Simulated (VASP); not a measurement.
# B16CN16O in VASP: a series of runs

B16CN16O is run at these levels: PBE+D3(BJ); tasks: single point.

All numbers are computed with VASP 6.6.1; they aren't measurements. Logs are shortened: lines on timing, memory, paths and dates and some standing lists are left out, and cuts for length are marked.

### 1 The cell of the first run

The cell holds a slab with vacuum, 34 atoms: a = 10.040 Å, b = 10.040 Å, c = 13.000 Å, α = 90.00°, β = 90.00°, γ = 120.00°.

### 2 Single point, PBE+D3(BJ)

Input file INCAR:

```
SYSTEM = B16CN16O
ALGO = Normal
EDIFF = 1E-6
ENCUT = 520
GGA = PE
GGA_COMPAT = .FALSE.
ISIF = 2
ISMEAR = -1
IVDW = 12
LASPH = .TRUE.
LCHARG = .FALSE.
LREAL = Auto
LWAVE = .FALSE.
NBANDS = 92
NELM = 120
NELMDL = -8
PREC = Accurate
SIGMA = 0.05
```

Input file KPOINTS:

```
k-points
0
G
  1 1 1
  0 0 0
```

Input file POSCAR:

```
B16CN16O
1.0
   10.0400000000      0.0000000000      0.0000000000
   -5.0200000000      8.6948950000      0.0000000000
    0.0000000000      0.0000000000     13.0000000000
B N C O
16 16 1 1
Direct
    0.0021192322      0.0043217313      0.0741952308
    0.0008619276      0.2513547317      0.0745483077
   -0.0006446171      0.4951814829      0.0773832308
    0.0063331402      0.7618836110      0.0813252308
    0.2520158932      0.0055268062      0.0753122308
    0.2514414901      0.2535706297      0.0727730000
    0.2513536928      0.5004398558      0.0695786923
    0.2499184155      0.7538822493      0.0989218462
    0.5008717358      0.0024737504      0.0767995385
    0.5007684436      0.2532801144      0.0803330000
    0.5003529091      0.5036747425      0.0790935385
    0.5012706904      0.7551748468      0.0746513077
    0.7509939371      0.0031099858      0.0728006923
    0.7495309278      0.2513528916      0.0817177692
    0.7446705800      0.5005975345      0.0950360000
    0.7512633139      0.7540610899      0.0781901538
    0.1683075990      0.0881556362      0.0716510000
    0.1673010704      0.3355674795      0.0706235385
    0.1637454958      0.5843666887      0.0536187692
    0.1680206246      0.8411478229      0.0789690000
    0.4186995348      0.0880203844      0.0765010000
    0.4183018372      0.3375676187      0.0765553846
    0.4171668220      0.5866551580      0.0721023846
    0.4204950695      0.8384981072      0.0793294615
    0.6680633921      0.0865634375      0.0744180000
    0.6677855898      0.3365608210      0.0873535385
    0.6674622002      0.5869608546      0.0846834615
    0.6683567389      0.8364702506      0.0716510000
    0.9178523315      0.0859188064      0.0735491538
    0.9155563787      0.3326543909      0.0806652308
    0.9209895794      0.5884319477      0.0940742308
    0.9176938478      0.8373082136      0.0780141538
    0.1797674950      0.6183162649      0.1752156923
   -0.0528758682      0.5759086222      0.2006730769
```

Potentials or basis: VASP PAW PBE potentials, release 64 (B, N, C, O).

Command:

```bash
$ cat potpaw_PBE.64/B/POTCAR potpaw_PBE.64/N/POTCAR potpaw_PBE.64/C/POTCAR potpaw_PBE.64/O/POTCAR > POTCAR
$ mpirun -np 1 vasp_gam > vasp.out
```

OUTCAR:

```text
SYSTEM = B16CN16O
   EDIFF = 1E-6
   ENCUT = 520
   GGA = PE
   ISIF = 2
   ISMEAR = -1
   IVDW = 12
   LASPH = .TRUE.
   LREAL = Auto
   NELM = 120
   NELMDL = -8
   PREC = Accurate
 IVDW          = 12

 ion  position               nearest neighbor table
   1  0.002  0.004  0.074-  29 1.44  17 1.45  32 1.45
   2  0.001  0.251  0.075-  29 1.44  18 1.45  30 1.45
   3  0.999  0.495  0.077-  30 1.41  19 1.46  31 1.51  34 1.98  33 2.05
   4  0.006  0.762  0.081-  20 1.41  32 1.43  31 1.52
   5  0.252  0.006  0.075-  20 1.43  17 1.45  21 1.45
   6  0.251  0.254  0.073-  17 1.44  18 1.44  22 1.45
   7  0.251  0.500  0.070-  18 1.43  23 1.44  19 1.51
   8  0.250  0.754  0.099-  20 1.49  24 1.50  33 1.54  19 1.59
   9  0.501  0.002  0.077-  24 1.43  25 1.45  21 1.46
  10  0.501  0.253  0.080-  21 1.44  22 1.45  26 1.46
  11  0.500  0.504  0.079-  22 1.44  23 1.45  27 1.45
  12  0.501  0.755  0.075-  24 1.43  28 1.45  23 1.47
  13  0.751  0.003  0.073-  25 1.45  28 1.45  29 1.45
  14  0.750  0.251  0.082-  25 1.44  30 1.44  26 1.45
  15  0.745  0.501  0.095-  27 1.43  26 1.43  31 1.53
  16  0.751  0.754  0.078-  28 1.44  32 1.45  27 1.46
  17  0.168  0.088  0.072-   6 1.44   1 1.45   5 1.45
  18  0.167  0.336  0.071-   7 1.43   6 1.44   2 1.45
  19  0.164  0.584  0.054-   3 1.46   7 1.51   8 1.59  33 1.61
  20  0.168  0.841  0.079-   4 1.41   5 1.43   8 1.49
  21  0.419  0.088  0.077-  10 1.44   5 1.45   9 1.46
  22  0.418  0.338  0.077-  11 1.44  10 1.45   6 1.45
  23  0.417  0.587  0.072-   7 1.44  11 1.45  12 1.47
  24  0.420  0.838  0.079-   9 1.43  12 1.43   8 1.50
  25  0.668  0.087  0.074-  14 1.44  13 1.45   9 1.45
  26  0.668  0.337  0.087-  15 1.43  14 1.45  10 1.46
  27  0.667  0.587  0.085-  15 1.43  11 1.45  16 1.46
  28  0.668  0.836  0.072-  16 1.44  13 1.45  12 1.45
  29  0.918  0.086  0.074-   2 1.44   1 1.44  13 1.45
  30  0.916  0.333  0.081-   3 1.41  14 1.44   2 1.45
  31  0.921  0.588  0.094-  34 1.43   3 1.51   4 1.52  15 1.53
  32  0.918  0.837  0.078-   4 1.43  16 1.45   1 1.45
  33  0.180  0.618  0.175-   8 1.54  19 1.61   3 2.05
  34  0.947  0.576  0.201-  31 1.43   3 1.98

  LATTYP: Found a hexagonal cell.
 ALAT       =    10.0400000000
 C/A-ratio  =     1.2948207171

  Lattice vectors:

 A1 = (  10.0400000000,   0.0000000000,   0.0000000000)
 A2 = (  -5.0200000000,   8.6948950000,   0.0000000000)
 A3 = (   0.0000000000,   0.0000000000,  13.0000000000)

Analysis of symmetry for initial positions (statically):
=====================================================================
 Subroutine PRICEL returns:
 Original cell was already a primitive cell.

 Routine SETGRP: Setting up the symmetry group for a
[... 166 lines left out ...]
   ISIF   =      2    stress and relaxation
   ISYM   =      2    0-nonsym 1-usesym 2-fastsym
   POTIM  = 0.5000    time-step for ionic-motion
   TEBEG  =    0.0;   TEEND  =   0.0 temperature during run
   PSTRESS=    0.0 pullay stress
   NELECT =     138.0000    total number of electrons
   NUPDOWN=      -1.0000    fix difference up-down
   EMIN   =  10.00;   EMAX   =-10.00  energy-range for DOS
   EFERMI =   0.00;   METHOD = LEGACY
   ISMEAR =    -1;   SIGMA  =   0.05  broadening in eV -4-tet -1-fermi 0-gaus
   EFERMI_NEDOS =   21; number of points for ismear=-14 and -15
   IALGO  =     38    algorithm
   IMIX   =      4    mixing-type and parameters
     AMIX     =   0.40;   BMIX     =  1.00
     AMIX_MAG =   1.60;   BMIX_MAG =  1.00
  volume/ion in A,a.u.               =      33.38       225.25
  Fermi-wavevector in a.u.,A,eV,Ry     =   0.811062  1.532685  8.950206  0.657822
  Thomas-Fermi vector in A             =   1.920352
   LORBIT       =      0    0 simple, 1 ext, 2 COOP (PROOUT), +10 PAW based schemes
   GGA     = PE    functional components
   LHFCALC =     F    Hartree Fock is set to
   AEXX    =    0.0000 exact exchange contribution
   IVDW    =    12    specifies the selected vdW correction
   LEPSILON=     F    determine dielectric tensor
   LRPA    =     F    only Hartree local field effects (RPA)
 non-spin polarized calculation
  energy-cutoff  :      520.00
  volume of cell :     1134.86
 maximum number of plane-waves:     15280
 NGX is ok and might be reduce to    80
   NGX = 37   NGY = 37   NGZ = 49

 number of electron     138.0000001 magnetization

 Free energy of the ion-electron system (eV)
  ---------------------------------------------------
  ext. energy  EPLUGINS =         0.00000000
  ---------------------------------------------------
  free energy    TOTEN  =      -287.13319322 eV

  energy without entropy =     -287.13318936  energy(sigma->0) =     -287.13319129

 E-fermi :  -1.9927     XC(G=0):  -3.4097

 val. band max:       -2.6691359772   @ k =   0.0000   0.0000   0.0000
 cond. band min:      -1.3162039704   @ k =   0.0000   0.0000   0.0000
 fundamental gap:      1.3529320069
 Fermi energy:        -1.9926695067

 k-point     1 :       0.0000    0.0000    0.0000
  band No.  band energies     occupation
      1     -25.2444      2.00000
      2     -22.0859      2.00000
      3     -21.3303      2.00000
      4     -20.5912      2.00000
      5     -20.5518      2.00000
      6     -20.4153      2.00000
[... 73 lines left out ...]
     80       2.3354      0.00000
     81       2.4203      0.00000
 [bands above 81 left out]

------------------------ aborting loop because EDIFF is reached ----------------------------------------

 Edisp (eV)   -2.72018

 E8    (eV) :    -0.8657

  FORCE on cell =-STRESS in cart. coord.  units (eV):
  Direction    XX          YY          ZZ          XY          YZ          ZX
  --------------------------------------------------------------------------------------
  -------------------------------------------------------------------------------------
  Total       0.38972     6.81203     3.67673    -1.20936    -0.31194     3.09016
  in kB       0.55020     9.61713     5.19076    -1.70736    -0.44039     4.36264
  external pressure =        5.12 kB  Pullay stress =        0.00 kB

 VOLUME and BASIS-vectors are now :
 -----------------------------------------------------------------------------
  energy-cutoff  :      520.00
  volume of cell :     1134.86
      direct lattice vectors                 reciprocal lattice vectors
    10.040000000  0.000000000  0.000000000     0.099601594  0.057505007  0.000000000
    -5.020000000  8.694895000  0.000000000     0.000000000  0.115010014  0.000000000
     0.000000000  0.000000000 13.000000000     0.000000000  0.000000000  0.076923077

 POSITION                                       TOTAL-FORCE (eV/Angst)
 -----------------------------------------------------------------------------------
     -0.00042      0.03758      0.96454        -0.101118      0.004280     -0.063176
     -1.25315      2.18550      0.96913        -0.151972      0.049040      0.003536
      7.54772      4.30555      1.00598        -0.120522     -0.097128     -0.000564
     -3.76107      6.62450      1.05723        -0.137789      0.223123     -0.111856
      2.50250      0.04805      0.97906         0.079480      0.050667     -0.037622
      1.25155      2.20477      0.94605        -0.000916      0.063085     -0.050730
[... 26 lines left out ...]
     -1.29908      5.37620      2.27780         0.245124     -0.882101      1.856997
      6.61806      5.00746      2.60875         1.876169      0.462824      1.678150
 -----------------------------------------------------------------------------------
    total drift:                                0.000840     -0.002212      0.008757

  FREE ENERGIE OF THE ION-ELECTRON SYSTEM (eV)
  ---------------------------------------------------
  free  energy   TOTEN  =      -289.8533781922 eV

  energy  without entropy=     -289.8533743235  energy(sigma->0) =     -289.85337626
```

OSZICAR:

```text
N       E                     dE             d eps       ncg     rms          rms(c)
DAV:   1     0.137934204837E+04    0.13793E+04   -0.64037E+04   200   0.125E+03
DAV:   2    -0.868823173028E+02   -0.14662E+04   -0.14099E+04   268   0.297E+02
DAV:   3    -0.308107250648E+03   -0.22122E+03   -0.21930E+03   224   0.128E+02
[... 20 lines left out ...]
DAV:  24    -0.287133166983E+03   -0.50614E-04   -0.31876E-06   168   0.369E-03    0.900E-04
DAV:  25    -0.287133183212E+03   -0.16229E-04   -0.86293E-07   160   0.186E-03    0.521E-04
DAV:  26    -0.287133191028E+03   -0.78157E-05   -0.92512E-07   136   0.147E-03    0.335E-04
DAV:  27    -0.287133192542E+03   -0.15143E-05   -0.19532E-07   144   0.952E-04    0.161E-04
DAV:  28    -0.287133193224E+03   -0.68222E-06   -0.83426E-08   136   0.530E-04
   1 F= -.28985338E+03 E0= -.28985338E+03  d E =-.386871E-05
```

stdout:

```text
POSCAR found type information on POSCAR B N C O
 POSCAR found :  4 types and      34 ions
 scaLAPACK will be used
 LDA part: xc-table for (Slater+PW92), standard interpolation
 POSCAR, INCAR and KPOINTS ok, starting setup
 FFT: planning ... GRIDC
 FFT: planning ... GRID_SOFT
 FFT: planning ... GRID
 WAVECAR not read
 entering main loop
```

Run time: 5.8 min. Hardware: 1 thread of Intel Xeon Platinum 8375C at 2.90GHz (Ice Lake), shared host; peak memory 1.1 GiB.

What came out:

```
Free energy                : -289.8534 eV
Largest force              : 2.559 eV/Å
Band gap on the k mesh     : 1.35 eV
Dispersion energy per atom : -0.080 eV
```

Forces on the atoms (eV/Å):
```
B   -0.101  0.004 -0.063
B   -0.152  0.049  0.004
B   -0.121 -0.097 -0.001
B   -0.138  0.223 -0.112
B    0.079  0.051 -0.038
B   -0.001  0.063 -0.051
B   -0.139 -0.069  0.154
B   -0.034  0.828 -1.159
B    0.056  0.042 -0.028
B   -0.020 -0.050 -0.005
B   -0.101 -0.068 -0.186
B   -0.034  0.042 -0.038
B    0.105  0.030  0.049
B    0.212 -0.043 -0.015
B    0.190 -0.011 -1.209
B    0.017  0.126 -0.027
N    0.005 -0.105  0.081
N    0.043 -0.042 -0.036
N   -0.048  0.350 -0.009
N   -0.021 -0.270  0.121
N   -0.044 -0.013  0.102
N   -0.006 -0.038  0.137
N    0.043  0.026  0.083
N   -0.130 -0.130  0.264
N   -0.153 -0.031  0.042
N   -0.221  0.157  0.162
N    0.063 -0.130  0.339
N   -0.080 -0.036  0.074
N   -0.072 -0.036  0.020
N    0.137 -0.243 -0.481
N   -1.356 -0.263 -1.572
N   -0.102  0.102 -0.137
C    0.245 -0.882  1.857
O    1.876  0.463  1.678
```

Levels at points of the mesh, in eV from the valence-band top:
```
           k point  band 67  band 68  band 69  band 70  band 71  band 72
(0.00, 0.00, 0.00)    -1.59    -1.46     0.00     1.35     2.89     3.58
```

Caveat: the k points lie up to 0.72 Å⁻¹ apart; there is no dipole correction, which matters where the two faces differ.

### 3 Single point, PBE+D3(BJ)

Input file INCAR:

```
SYSTEM = B16CN16O
PREC = Accurate
ENCUT = 520
EDIFF = 1E-6
ISMEAR = -1
SIGMA = 0.05
LREAL = Auto
LASPH = .TRUE.
NELM = 120
ALGO = Normal
ISIF = 2
LWAVE = .FALSE.
LCHARG = .TRUE.
GGA = PE
IVDW = 12
LELF = .TRUE.
LVHAR = .TRUE.
NBANDS = 92
GGA_COMPAT = .FALSE.
NELMDL = -8
```

Input file KPOINTS:

```
Automatic mesh
0
G
  1 1 1
  0 0 0
```

Input file POSCAR:

```
B16CN16O
1.0
   10.0400000000      0.0000000000      0.0000000000
   -5.0200000000      8.6948950000      0.0000000000
    0.0000000000      0.0000000000     13.0000000000
B N C O
16 16 1 1
Direct
    0.0023213776      0.0026341894      0.0730880000
   -0.0002932848      0.2508821556      0.0772249231
    0.0069811380      0.4978230329      0.1031020769
    0.0065783418      0.7594857672      0.0872423077
    0.2538072577      0.0048722843      0.0738173077
    0.2522549015      0.2524512372      0.0703323846
    0.2543719351      0.5000044279      0.0580223077
    0.2573892120      0.7549770296      0.0846123846
    0.5038333981      0.0035436886      0.0727940769
    0.5027270853      0.2526983937      0.0782412308
    0.5025182213      0.5030647294      0.0711357692
    0.5041744796      0.7548760508      0.0659890769
    0.7522329785      0.0025546024      0.0715856154
    0.7509863296      0.2521509460      0.0861570000
    0.7435276115      0.4998572151      0.1131173846
    0.7507790418      0.7508574859      0.0759623077
    0.1689731707      0.0864559031      0.0716719231
    0.1679650097      0.3362684656      0.0683562308
    0.1654998407      0.5858909165      0.0457364615
    0.1702352877      0.8383691810      0.0791145385
    0.4189663447      0.0861986257      0.0737199231
    0.4178731194      0.3360713384      0.0730176154
    0.4183362020      0.5866857507      0.0615230769
    0.4232732610      0.8385405459      0.0712036154
    0.6696846148      0.0862319786      0.0738090000
    0.6660904041      0.3334515253      0.0898879231
    0.6656611781      0.5859791291      0.0810090769
    0.6699445544      0.8359976745      0.0679440000
    0.9190620207      0.0851140813      0.0727913846
    0.9168973657      0.3313935361      0.0917883077
    0.9251480416      0.5900986728      0.1056943846
    0.9190256061      0.8356739213      0.0782070769
    0.1637609040      0.6056471067      0.1618982308
   -0.1605871360      0.5565315050      0.2055877692
```

Potentials or basis: VASP PAW PBE potentials, release 64 (B, N, C, O).

Command:

```bash
$ cat potpaw_PBE.64/B/POTCAR potpaw_PBE.64/N/POTCAR potpaw_PBE.64/C/POTCAR potpaw_PBE.64/O/POTCAR > POTCAR
$ mpirun -np 1 vasp_gam > vasp.out
```

Wall time 6 min (1 thread of Intel Xeon Platinum 8375C at 2.90GHz (Ice Lake), shared host); peak memory 1.1 GiB.

The run converged. Its results:

| Item | Value |
| --- | --- |
| Free energy | -290.4890 eV |
| Largest force | 0.241 eV/Å |
| Band gap on the k mesh | 0.61 eV |
| Dispersion energy per atom | -0.079 eV |

Forces on the atoms (eV/Å):
```
B    0.004 -0.003 -0.006
B    0.030  0.001 -0.002
B   -0.041 -0.021  0.007
B   -0.009 -0.007 -0.004
B    0.000  0.010  0.000
B    0.001  0.014  0.002
B    0.024  0.003 -0.015
B    0.015  0.017 -0.016
B   -0.007 -0.012 -0.011
B   -0.020  0.015  0.005
B   -0.002 -0.003 -0.012
B   -0.015 -0.009 -0.001
B   -0.003 -0.005  0.000
B   -0.010 -0.003  0.009
B   -0.080 -0.045 -0.105
B    0.006 -0.025  0.006
N   -0.011 -0.014 -0.002
N   -0.007 -0.019  0.003
N    0.011 -0.004 -0.078
N    0.012 -0.008  0.006
N    0.003  0.000  0.000
N    0.002 -0.016  0.001
N   -0.005  0.006  0.002
N   -0.008  0.005  0.003
N    0.011  0.012 -0.001
N    0.011 -0.005 -0.004
N    0.006  0.012  0.002
N    0.003  0.012  0.002
N   -0.009  0.002 -0.002
N    0.008  0.014 -0.004
N    0.082  0.037 -0.128
N    0.018  0.013  0.000
C   -0.009  0.013  0.101
O   -0.010  0.013  0.240
```

Levels at points of the mesh, in eV from the valence-band top:
| k point | band 65 | band 66 | band 67 | band 68 | band 69 | band 70 | band 71 | band 72 | band 73 | band 74 |
| --- | --- | --- | --- | --- | --- | --- | --- | --- | --- | --- |
| (0.00, 0.00, 0.00) | -1.53 | -1.45 | -1.04 | -0.82 | 0.00 | 0.61 | 3.62 | 4.25 | 4.44 | 4.55 |

Caveat: the k points lie up to 0.72 Å⁻¹ apart; there is no dipole correction, which matters where the two faces differ; semilocal functionals underestimate gaps, and a narrow one can read as zero.
